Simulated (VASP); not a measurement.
A run of VASP 6.6.1:

Contents of INCAR:

```
SYSTEM = Ca2TeSe
PREC = Accurate ; ENCUT = 520
EDIFF = 1E-6 ; ISMEAR = 0
SIGMA = 0.01 ; LREAL = .False.
LASPH = .True. ; NELM = 150
ALGO = Normal ; ISIF = 2
LWAVE = .False. ; LCHARG = .False.
MAGMOM = 0 0 0 0 0 0 0 0 0 0 0 0 ; LORBIT = 11
LSORBIT = .True. ; GGA_COMPAT = .False.
LORBMOM = .True. ; GGA = PE
NBANDS = 46
```

KPOINTS

```
Automatic mesh
0
Gamma
  6 6 4
  0 0 0
```

POSCAR

```
Ca2TeSe
1.0
    4.3667779991      0.0000000000      0.0000000000
    0.0000000000      4.3667779991      0.0000000000
    0.0000000000      0.0000000000      6.1748506499
Se Ca Te
1 2 1
Direct
    0.0000000000      0.0000000000      0.0000000000
    0.0000000000      0.0000000000      0.5000000000
    0.5000000000      0.5000000000      0.0000000000
    0.5000000000      0.5000000000      0.5000000000
```

Potentials or basis: VASP PAW PBE potentials, release 64 (Se, Ca_sv, Te).

Launch:

```sh
$ cat potpaw_PBE.64/Se/POTCAR potpaw_PBE.64/Ca_sv/POTCAR potpaw_PBE.64/Te/POTCAR > POTCAR
$ mpirun -np 1 vasp_ncl > vasp.out
```

Hardware: 1 thread of Intel Xeon 8481C, with other jobs on the host.

Question: Estimate the wall time of this run.

Answer: Run time: 4.1 min on 1 thread of Intel Xeon 8481C, with other jobs on the host, peak memory 0.56 GiB. Counts: scf iterations 14, k points 30.
